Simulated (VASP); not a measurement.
# Be3Ru (P1) in VASP: single point with LDA

Aim: the single point of Be3Ru with LDA.

Program: VASP 6.6.1. These are calculated values, not measurements. Logs are shortened: lines on timing, memory, paths and dates and some standing lists are left out, and cuts for length are marked.

### 1 The cell of the first run

The typed cell holds 8 atoms: a = 4.691 Å, b = 4.834 Å, c = 3.785 Å, α = 89.84°, β = 90.81°, γ = 120.09°.

### 2 Single point, LDA

Contents of POSCAR:

```
Be3Ru
1.0
    4.6909000000     -0.0445200000     -0.0335600000
   -2.3840100000      4.2051100000      0.0067600000
   -0.0263900000     -0.0091000000      3.7853100000
Be Ru
6 2
Direct
    0.1782100000      0.3432500000      0.2347100000
    0.6760400000      0.8561800000      0.2623100000
    0.1616700000      0.8529100000      0.2552400000
    0.8213800000      0.6709900000      0.7471300000
    0.3276300000      0.1857000000      0.7429800000
    0.8218100000      0.1546600000      0.7415100000
    0.3388900000      0.6741800000      0.7505400000
    0.6477600000      0.3459700000      0.2053000000
```

Contents of INCAR.step1:

```
ALGO = Normal ; EDIFF = 1E-6
ENCUT = 520 ; ISIF = 2
ISMEAR = -1 ; LASPH = True
LCHARG = True ; LMAXMIX = 4
LREAL = False ; LWAVE = False
NBANDS = 30 ; NELM = 100
PREC = Accurate ; SIGMA = 0.1
```

Contents of KPOINTS.step1:

```
k-points
0
Gamma
  4 4 4
```

Contents of INCAR.step2:

```
ALGO = Normal ; EDIFF = 1E-6
ENCUT = 520 ; ICHARG = 11
ISIF = 2 ; ISMEAR = -5
LASPH = True ; LCHARG = False
LMAXMIX = 4 ; LORBIT = 11
LREAL = False ; LWAVE = False
NBANDS = 30 ; NEDOS = 1001
NELM = 100 ; PREC = Accurate
SIGMA = 0.1
```

Contents of KPOINTS.step2:

```
k-points
0
Gamma
  6 6 6
```

Potentials or basis: VASP PAW LDA potentials, release 64 (Be, Ru_pv).

Launch:

```sh
cat potpaw_LDA.64/Be/POTCAR potpaw_LDA.64/Ru_pv/POTCAR > POTCAR
cp INCAR.step1 INCAR
cp KPOINTS.step1 KPOINTS
mpirun -np 1 vasp_std > vasp.out
cp INCAR.step2 INCAR
cp KPOINTS.step2 KPOINTS
mpirun -np 1 vasp_std > vasp.out
```

OUTCAR:

```text
EDIFF = 1E-6
   ENCUT = 520
   ICHARG = 11
   ISIF = 2
   ISMEAR = -5
   LASPH = True
   LORBIT = 11
   LREAL = False
   NELM = 100
   PREC = Accurate

 ion  position               nearest neighbor table
   1  0.178  0.343  0.235-   8 2.20   5 2.26   5 2.29   7 2.30   3 2.33   6 2.35   2 2.36   7 2.39
                             8 2.50
   2  0.676  0.856  0.262-   6 2.20   4 2.28   3 2.29   7 2.32   6 2.34   1 2.36   7 2.36   8 2.41
                             8 2.45
   3  0.162  0.853  0.255-   2 2.29   5 2.31   1 2.33   4 2.34   8 2.34   4 2.35   7 2.37   7 2.42
                             8 2.43
   4  0.821  0.671  0.747-   8 2.21   7 2.27   2 2.28   5 2.33   3 2.34   6 2.34   3 2.35   7 2.42
                             8 2.45
   5  0.328  0.186  0.743-   8 2.16   1 2.26   1 2.29   6 2.30   3 2.31   4 2.33   7 2.34   8 2.43
                             7 2.50
   6  0.822  0.155  0.742-   2 2.20   7 2.29   5 2.30   8 2.33   4 2.34   2 2.34   1 2.35   7 2.47
                             8 2.52
   7  0.339  0.674  0.751-   4 2.27   6 2.29   1 2.30   2 2.32   5 2.34   2 2.36   3 2.37   1 2.39
                             4 2.42   3 2.42   6 2.47   5 2.50   8 3.13   8 3.29   8 3.31   8 3.36
   8  0.648  0.346  0.205-   5 2.16   1 2.20   4 2.21   6 2.33   3 2.34   2 2.41   5 2.43   3 2.43
                             2 2.45   4 2.45   1 2.50   6 2.52   7 3.13   7 3.29   7 3.31   7 3.36

  LATTYP: Found a triclinic cell.
 ALAT       =     4.6912313004
 B/A-ratio  =     1.0304098029
 C/A-ratio  =     0.8069124471
 COS(alpha) =     0.0027454077
 COS(beta)  =     0.0141017700
 COS(gamma) =     0.5014173520

  Lattice vectors:

 A1 = (   4.6909000000,  -0.0445200000,  -0.0335600000)
 A2 = (   2.3840100000,  -4.2051100000,  -0.0067600000)
 A3 = (   0.0263900000,   0.0091000000,  -3.7853100000)

Analysis of symmetry for initial positions (statically):
=====================================================================
 Subroutine PRICEL returns:
 Original cell was already a primitive cell.

 Routine SETGRP: Setting up the symmetry group for a
 triclinic supercell.

 Subroutine GETGRP returns: Found  1 space group operations
 (whereof  1 operations were pure point group operations)
 out of a pool of  2 trial point group operations.

The static configuration has the point symmetry C_1 .

Analysis of symmetry for dynamics (positions and initial velocities):
=====================================================================
 Subroutine PRICEL returns:
 Original cell was already a primitive cell.

 Routine SETGRP: Setting up the symmetry group for a
 triclinic supercell.
[... 138 lines left out ...]
     AMIX     =   0.40;   BMIX     =  1.00
     AMIX_MAG =   1.60;   BMIX_MAG =  1.00
  volume/ion in A,a.u.               =       9.28        62.64
  Fermi-wavevector in a.u.,A,eV,Ry     =   1.332004  2.517123 24.139938  1.774235
  Thomas-Fermi vector in A             =   2.460972
   LORBIT       =     11    0 simple, 1 ext, 2 COOP (PROOUT), +10 PAW based schemes
   GGA     = CA    functional components
   LHFCALC =     F    Hartree Fock is set to
   AEXX    =    0.0000 exact exchange contribution
   IVDW    =     0    specifies the selected vdW correction
   LEPSILON=     F    determine dielectric tensor
   LRPA    =     F    only Hartree local field effects (RPA)
 non-spin polarized calculation
 Fermi weights with tetrahedron method with Bloechl corrections
  energy-cutoff  :      520.00
  volume of cell :       74.26
 maximum number of plane-waves:      2026

 number of electron      40.0000002 magnetization

 Free energy of the ion-electron system (eV)
  ---------------------------------------------------
  ext. energy  EPLUGINS =         0.00000000
  ---------------------------------------------------
  free energy    TOTEN  =       -48.55278818 eV

  energy without entropy =      -48.55278818  energy(sigma->0) =      -48.55278818

 E-fermi :   8.6674     XC(G=0): -11.9621

 val. band max:        8.7053817240   @ k =  -0.3333  -0.3333   0.3333
 cond. band min:       8.5062018441   @ k =   0.3333   0.3333   0.5000
 fundamental gap:     -0.1991798799
 Fermi energy:         8.6673918497

 k-point     1 :       0.0000    0.0000    0.0000
  band No.  band energies     occupation
      1     -33.7346      2.00000
      2     -33.7138      2.00000
      3     -33.6753      2.00000
      4     -33.6467      2.00000
      5     -33.5717      2.00000
      6     -33.5137      2.00000
[... 781 lines left out ...]
     29      15.1620      0.00000
     30      16.2048      0.00000

 [... further k-points ...]

------------------------ aborting loop because EDIFF is reached ----------------------------------------

  FORCE on cell =-STRESS in cart. coord.  units (eV):
  Direction    XX          YY          ZZ          XY          YZ          ZX
  --------------------------------------------------------------------------------------
  -------------------------------------------------------------------------------------
  Total        0.6443945     -2.4188323     -0.9337461      1.8772350     -0.3364317      0.6284732
  in kB       13.9025598    -52.1853644    -20.1452078     40.5006149     -7.2583820     13.5590639
  external PRESSURE =     -19.4760041 kB  Pullay stress =       0.0000000 kB

 VOLUME and BASIS-vectors are now :
 -----------------------------------------------------------------------------
  energy-cutoff  :      520.00
  volume of cell :       74.26
      direct lattice vectors                 reciprocal lattice vectors
     4.690900000 -0.044520000 -0.033560000     0.214344762  0.121515960  0.001786473
    -2.384010000  4.205110000  0.006760000     0.002273397  0.239093819  0.000590638
    -0.026390000 -0.009100000  3.785310000     0.001896289  0.000650357  0.264193940

 POSITION                                       TOTAL-FORCE (eV/Angst)
 -----------------------------------------------------------------------------------
      0.01146      1.43333      0.88479        -1.137179     -0.188548      0.305110
      1.12317      3.56785      0.97602        -0.133011     -0.052616     -0.449804
     -1.28170      3.57706      0.96650         0.055853     -0.293769     -0.265395
      2.23365      2.77822      2.80509         0.573021      0.482900     -0.555991
      1.07456      0.75954      2.80267        -0.137771     -0.735697     -0.758737
      3.46675      0.60703      2.78031         0.070126      0.680555     -0.172612
     -0.03736      2.81308      2.83421        -1.226289     -0.215410      0.349057
      2.20836      1.42414      0.75772         1.935251      0.322585      1.548371
 -----------------------------------------------------------------------------------
    total drift:                                0.000463     -0.001397      0.007415

  FREE ENERGIE OF THE ION-ELECTRON SYSTEM (eV)
  ---------------------------------------------------
  free  energy   TOTEN  =       -48.5527881780 eV

  energy  without entropy=      -48.5527881780  energy(sigma->0) =      -48.55278818

 total charge

# of ion       s       p       d       tot
------------------------------------------
    1        0.438   0.723   0.000   1.162
    2        0.429   0.714   0.000   1.144
    3        0.424   0.691   0.000   1.115
    4        0.440   0.721   0.000   1.161
    5        0.440   0.731   0.000   1.171
    6        0.428   0.699   0.000   1.127
    7        0.374   6.282   6.273  12.929
    8        0.380   6.286   6.297  12.962
--------------------------------------------------
tot          3.353  16.848  12.570  32.771
```

OSZICAR.step1:

```text
N       E                     dE             d eps       ncg     rms          rms(c)
DAV:   1     0.304474673933E+03    0.30447E+03   -0.21830E+04  2224   0.130E+03
DAV:   2    -0.412457901414E+02   -0.34572E+03   -0.33484E+03  2348   0.360E+02
DAV:   3    -0.522295384877E+02   -0.10984E+02   -0.10808E+02  2664   0.635E+01
DAV:   4    -0.523448042291E+02   -0.11527E+00   -0.11502E+00  2626   0.606E+00
DAV:   5    -0.523470714012E+02   -0.22672E-02   -0.22669E-02  2714   0.830E-01    0.261E+01
DAV:   6    -0.502768866794E+02    0.20702E+01   -0.31243E+01  2480   0.375E+01    0.889E+00
DAV:   7    -0.486796495088E+02    0.15972E+01   -0.75759E+00  2414   0.209E+01    0.374E+00
DAV:   8    -0.486365213772E+02    0.43128E-01   -0.32047E-01  2580   0.399E+00    0.180E+00
DAV:   9    -0.486172293047E+02    0.19292E-01   -0.12208E-01  2558   0.261E+00    0.846E-01
DAV:  10    -0.486137065665E+02    0.35227E-02   -0.14816E-02  2506   0.971E-01    0.206E-01
DAV:  11    -0.486134145695E+02    0.29200E-03   -0.22526E-03  2528   0.358E-01    0.756E-02
DAV:  12    -0.486133980872E+02    0.16482E-04   -0.14697E-04  2608   0.104E-01    0.205E-02
DAV:  13    -0.486133970280E+02    0.10592E-05   -0.87577E-06  2766   0.242E-02    0.415E-03
DAV:  14    -0.486133970174E+02    0.10594E-07   -0.57870E-07  1506   0.544E-03
   1 F= -.48613397E+02 E0= -.48558258E+02  d E =-.110278E+00
```

Run time: 2.8 min. Hardware: 1 thread of Intel Xeon Platinum 8259CL at 2.50GHz (Skylake/Cascade Lake), shared host; peak memory 0.3 GiB.

What came out:

```
Valence electrons inside the program's atomic spheres : Be 1.16, 1.14, 1.11, 1.17, 1.13 (each value once); Ru 12.93, 12.96
```

Caveat: the k points lie up to 0.42 Å⁻¹ apart; tetrahedron occupations give inexact forces and stress in metals.
